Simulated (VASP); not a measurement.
# Pt (P6_3/mmc) in VASP: a series of runs

Pt is run at these levels: PBEsol; tasks: relaxation of shape and atoms at fixed volume.

Program: VASP 6.6.1. These are calculated values, not measurements. Logs are shortened: lines on timing, memory, paths and dates and some standing lists are left out, and cuts for length are marked.

**1. The cell of the first run**

It takes space group P6_3/mmc (No. 194, hexagonal). Conventional cell: a = 2.648 Å, b = 2.648 Å, c = 4.537 Å, α = 90.00°, β = 90.00°, γ = 120.00°. Within 3.5 Å of Pt (site symmetry -6m2) lie 12 Pt at 2.65 to 2.74 Å.

This isn't the form of Pt at room conditions, which is fcc.

**2. Relaxation of shape and atoms at fixed volume, PBEsol (13.77 Å³/atom)**

Input file INCAR:

```
ALGO = Normal
EDIFF = 1E-6
EDIFFG = -0.01
ENCUT = 600
GGA = PS
IBRION = 2
ISIF = 4
ISMEAR = 0
LASPH = True
LCHARG = False
LREAL = False
LWAVE = False
NELM = 100
NSW = 50
PREC = Accurate
SIGMA = 0.1
```

Input file KPOINTS:

```
k-points
0
Gamma
  18 18 10
```

Input file POSCAR:

```
Pt
1.0
    2.6479885712      0.0000000000      0.0000000000
   -1.3239942856      2.2932253716      0.0000000000
    0.0000000000      0.0000000000      4.5365167803
Pt
2
Direct
    0.6666666667      0.3333333333      0.7500000000
    0.3333333333      0.6666666667      0.2500000000
```

Potentials or basis: VASP PAW PBE potentials, release 64 (Pt).

Started as:

```console
> cat potpaw_PBE.64/Pt/POTCAR > POTCAR
> mpirun -np 1 vasp_std > vasp.out
```

OUTCAR:

```text
EDIFF = 1E-6
   EDIFFG = -0.01
   ENCUT = 600
   GGA = PS
   IBRION = 2
   ISIF = 4
   ISMEAR = 0
   LASPH = True
   LREAL = False
   NELM = 100
   NSW = 50
   PREC = Accurate

 ion  position               nearest neighbor table
   1  0.667  0.333  0.750-   2 2.74   2 2.74   2 2.74   2 2.74   2 2.74   2 2.74
   2  0.333  0.667  0.250-   1 2.74   1 2.74   1 2.74   1 2.74   1 2.74   1 2.74

  LATTYP: Found a hexagonal cell.
 ALAT       =     2.6479885712
 C/A-ratio  =     1.7131934894

  Lattice vectors:

 A1 = (   2.6479885712,   0.0000000000,   0.0000000000)
 A2 = (  -1.3239942856,   2.2932253716,   0.0000000000)
 A3 = (   0.0000000000,   0.0000000000,   4.5365167803)

Analysis of symmetry for initial positions (statically):
=====================================================================
 Subroutine PRICEL returns:
 Original cell was already a primitive cell.

 Routine SETGRP: Setting up the symmetry group for a
 hexagonal supercell.

 Subroutine GETGRP returns: Found 24 space group operations
 (whereof 12 operations were pure point group operations)
 out of a pool of 24 trial point group operations.

The static configuration has the point symmetry D_3d.
 The point group associated with its full space group is D_6h.

Analysis of symmetry for dynamics (positions and initial velocities):
=====================================================================
 Subroutine PRICEL returns:
 Original cell was already a primitive cell.

 Routine SETGRP: Setting up the symmetry group for a
 hexagonal supercell.

 Subroutine GETGRP returns: Found 24 space group operations
 (whereof 12 operations were pure point group operations)
 out of a pool of 24 trial point group operations.

The dynamic configuration has the point symmetry D_3d.
 The point group associated with its full space group is D_6h.

 Subroutine INISYM returns: Found 24 space group operations
 (whereof 12 operations are pure point group operations),
 and found     1 'primitive' translations

----------------------------------------------------------------------------------------

                                     Primitive cell

  volume of cell :      27.5477

  direct lattice vectors                    reciprocal lattice vectors
     2.647988571  0.000000000  0.000000000     0.377645134  0.218033520  0.000000000
    -1.323994286  2.293225372  0.000000000     0.000000000  0.436067040  0.000000000
     0.000000000  0.000000000  4.536516780     0.000000000  0.000000000  0.220433440

  length of vectors
     2.647988571  2.647988571  4.536516780     0.436067040  0.436067040  0.220433440

  position of ions in fractional coordinates (direct lattice)
     0.666666667  0.333333333  0.750000000
     0.333333333  0.666666667  0.250000000

  ion indices of the primitive-cell ions
   primitive index   ion index
                 1           1
                 2           2

----------------------------------------------------------------------------------------

 KPOINTS: k-points

Automatic generation of k-mesh.
 Grid dimensions read from file:
 generate k-points for:   18   18   10

 Generating k-lattice:

  Cartesian coordinates                     Fractional coordinates (reciprocal lattice)
     0.020980285  0.012112973  0.000000000     0.055555556 -0.000000000  0.000000000
     0.000000000  0.024225947  0.000000000     0.000000000  0.055555556  0.000000000
     0.000000000  0.000000000  0.022043344     0.000000000  0.000000000  0.100000000

  Length of vectors
     0.024225947  0.024225947  0.022043344

  Shift w.r.t. Gamma in fractional coordinates (k-lattice)
     0.000000000  0.000000000  0.000000000

 Subroutine IBZKPT returns following result:
 ===========================================

 Found    222 irreducible k-points:

 Following reciprocal coordinates:
            Coordinates               Weight
  0.000000  0.000000  0.000000      1.000000
  0.055556 -0.000000  0.000000      6.000000
  0.111111 -0.000000  0.000000      6.000000
  0.166667  0.000000  0.000000      6.000000
  0.222222  0.000000  0.000000      6.000000
  0.277778  0.000000  0.000000      6.000000
[... 16 lines left out ...]
  0.333333  0.111111  0.000000     12.000000
  0.388889  0.111111  0.000000     12.000000
 [... further k-points ...]
   k-points           NKPTS =    222   k-points in BZ     NKDIM =    222   number of bands    NBANDS=     14
   number of dos      NEDOS =    301   number of ions     NIONS =      2
   total plane-waves  NPLWV =  20736
   dimension x,y,z NGX =    24 NGY =   24 NGZ =   36
   dimension x,y,z NGXF=    48 NGYF=   48 NGZF=   72
   ions per type =               2
   NGX,Y,Z   is equivalent  to a cutoff of  15.07, 15.07, 13.19 a.u.
   NGXF,Y,Z  is equivalent  to a cutoff of  30.14, 30.14, 26.39 a.u.
 SYSTEM =  unknown system
   PREC   = accura    normal or accurate (medium, high low for compatibility)
   ISTART =      0    job   : 0-new  1-cont  2-samecut
   ICHARG =      2    charge: 1-file 2-atom 10-const
   ISPIN  =      1    spin polarized calculation?
   LNONCOLLINEAR =      F non collinear calculations
   LSORBIT =      F    spin-orbit coupling
   LASPH  =      T    aspherical Exc in radial PAW
   ENCUT  =  600.0 eV  44.10 Ry    6.64 a.u.   5.29  5.29  9.06*2*pi/ulx,y,z
   NELM   =    100;   NELMIN=  2; NELMDL= -5     # of ELM steps
   EDIFF  = 0.1E-05   stopping-criterion for ELM
   LREAL  =      F    real-space projection
   EDIFFG = -.1E-01   stopping-criterion for IOM
   NSW    =     50    number of steps for IOM
   IBRION =      2    ionic relax: 0-MD 1-quasi-New 2-CG
   NFREE  =      1    steps in history (QN), initial steepest desc. (CG)
   ISIF   =      4    stress and relaxation
   ISYM   =      2    0-nonsym 1-usesym 2-fastsym
   POTIM  = 0.5000    time-step for ionic-motion
   TEBEG  =    0.0;   TEEND  =   0.0 temperature during run
   PSTRESS=    0.0 pullay stress
   NELECT =      20.0000    total number of electrons
   NUPDOWN=      -1.0000    fix difference up-down
   EMIN   =  10.00;   EMAX   =-10.00  energy-range for DOS
   EFERMI =   0.00;   METHOD = LEGACY
   ISMEAR =     0;   SIGMA  =   0.10  broadening in eV -4-tet -1-fermi 0-gaus
   EFERMI_NEDOS =   21; number of points for ismear=-14 and -15
   IALGO  =     38    algorithm
   IMIX   =      4    mixing-type and parameters
     AMIX     =   0.40;   BMIX     =  1.00
     AMIX_MAG =   1.60;   BMIX_MAG =  1.00
  volume/ion in A,a.u.               =      13.77        92.95
  Fermi-wavevector in a.u.,A,eV,Ry     =   1.471374  2.780493 29.455812  2.164941
  Thomas-Fermi vector in A             =   2.586517
   LORBIT       =      0    0 simple, 1 ext, 2 COOP (PROOUT), +10 PAW based schemes
   GGA     = PS    functional components
   LHFCALC =     F    Hartree Fock is set to
   AEXX    =    0.0000 exact exchange contribution
   IVDW    =     0    specifies the selected vdW correction
   LEPSILON=     F    determine dielectric tensor
   LRPA    =     F    only Hartree local field effects (RPA)
 conjugate gradient relaxation of ions
 non-spin polarized calculation
 Gauss-broadening in eV      SIGMA  =   0.10
  energy-cutoff  :      600.00
  volume of cell :       27.55
 maximum number of plane-waves:       932
 NGX is ok and might be reduce to    24

--------------------------------------- Ionic step        1  -------------------------------------------

 number of electron      20.0000002 magnetization

 Free energy of the ion-electron system (eV)
  ---------------------------------------------------
  ext. energy  EPLUGINS =         0.00000000
  ---------------------------------------------------
  free energy    TOTEN  =       -13.55150468 eV

  energy without entropy =      -13.53482041  energy(sigma->0) =      -13.54316255

------------------------ aborting loop because EDIFF is reached ----------------------------------------

  FORCE on cell =-STRESS in cart. coord.  units (eV):
  Direction    XX          YY          ZZ          XY          YZ          ZX
  --------------------------------------------------------------------------------------
  -------------------------------------------------------------------------------------
  Total        5.8966165      5.8966165      5.6669213     -0.0000000     -0.0000000      0.0000000
  in kB      342.9478609    342.9478609    329.5887649     -0.0000000     -0.0000000      0.0000000
  external PRESSURE =     338.4948289 kB  Pullay stress =       0.0000000 kB
[... 57 lines left out ...]
  energy  without entropy=      -13.5345998642  energy(sigma->0) =      -13.54316769

--------------------------------------- Ionic step        3  -------------------------------------------

 number of electron      20.0000002 magnetization

 Free energy of the ion-electron system (eV)
  ---------------------------------------------------
  ext. energy  EPLUGINS =         0.00000000
  ---------------------------------------------------
  free energy    TOTEN  =       -13.55179493 eV

  energy without entropy =      -13.53479850  energy(sigma->0) =      -13.54329672

 E-fermi :  12.9059     XC(G=0): -14.1663

 val. band max:       12.9036985744   @ k =   0.2222   0.0000   0.0000
 cond. band min:      12.9129552331   @ k =   0.3889   0.1667   0.1000
 fundamental gap:      0.0092566587
 Fermi energy:        12.9059494322

 k-point     1 :       0.0000    0.0000    0.0000
  band No.  band energies     occupation
      1       1.5689      2.00000
      2       4.4049      2.00000
      3       8.1228      2.00000
      4       8.6348      2.00000
      5       8.6348      2.00000
      6       9.1353      2.00000
      7       9.1353      2.00000
      8      10.5083      2.00000
      9      10.5083      2.00000
     10      11.6172      2.00000
     11      12.6201      1.99995
     12      12.6201      1.99995
     13      18.7494      0.00000
     14      27.5866      0.00000
[... 375 lines left out ...]
 k-point    24 :       0.3889    0.1111    0.0000
  band No.  band energies     occupation
      1       5.4313      2.00000
      2       5.5723      2.00000
      3       5.9551      2.00000
      4       8.5691      2.00000
      5       8.7823      2.00000
      6       8.8878      2.00000
      7       9.3270      2.00000
      8      12.4011      2.00000
      9      12.7585      1.96293
     10      12.9978      0.19403
     11      15.1511      0.00000
     12      18.5987      0.00000
     13      20.5833      0.00000
     14      22.8502      0.00000

 [... further k-points ...]

------------------------ aborting loop because EDIFF is reached ----------------------------------------

  FORCE on cell =-STRESS in cart. coord.  units (eV):
  Direction    XX          YY          ZZ          XY          YZ          ZX
  --------------------------------------------------------------------------------------
  -------------------------------------------------------------------------------------
  Total        5.8048047      5.8048047      5.8049989     -0.0000000      0.0000000      0.0000000
  in kB      337.6080791    337.6080791    337.6193711     -0.0000000      0.0000000      0.0000000
  external PRESSURE =     337.6118431 kB  Pullay stress =       0.0000000 kB
[... 17 lines left out ...]
  FREE ENERGIE OF THE ION-ELECTRON SYSTEM (eV)
  ---------------------------------------------------
  free  energy   TOTEN  =       -13.5517949306 eV

  energy  without entropy=      -13.5347985016  energy(sigma->0) =      -13.54329672

 reached required accuracy - stopping structural energy minimisation
```

Run time: 65 s. Hardware: 1 thread of AMD EPYC 9R45 (Zen 5), shared host; peak memory 0.2 GiB.

Results:

```
Free energy               : -13.5518 eV
Energy gained by relaxing : 0.1 meV/atom
Ionic steps               : 3
Pressure after relaxing   : 33.8 GPa
Band gap on the k mesh    : zero (bands 10 and 11 overlap by 1.60 eV)
```

Step by step:
```csv
step,energy change (eV),largest force (eV/Å),pressure (GPa),volume (Å³)
1,0.0000,0.0000,33.85,27.55
2,-0.0002,0.0000,33.72,27.55
3,-0.0003,0.0000,33.76,27.55
```

Final structure:
```
CELL_PARAMETERS angstrom
2.65136 0.00000 0.00000
-1.32568 2.29615 0.00000
0.00000 0.00000 4.52497
ATOMIC_POSITIONS crystal
Pt 0.66667 0.33333 0.75000
Pt 0.33333 0.66667 0.25000
```

Levels at points of the mesh, in eV from the Fermi level:
```csv
k point,band 7,band 8,band 9,band 10,band 11,band 12,band 13,band 14
"(0.00, 0.00, 0.00)",-3.77,-2.40,-2.40,-1.29,-0.29,-0.29,5.84,14.68
"(0.50, 0.00, 0.00)",-3.43,0.11,0.31,0.59,2.51,4.16,7.96,9.62
"(0.00, 0.00, 0.50)",-4.28,-4.28,-1.01,-1.01,-1.01,-1.01,13.07,13.07
"(0.50, 0.00, 0.50)",-1.24,-1.24,0.47,0.47,1.64,1.64,7.44,7.44
```

Caveat: the PAW data sets were made with another functional, which shifts forces and pressure a little; spin-orbit coupling is left out, which moves the levels of the heavy elements.

(Part 1 of 2 ends here.)
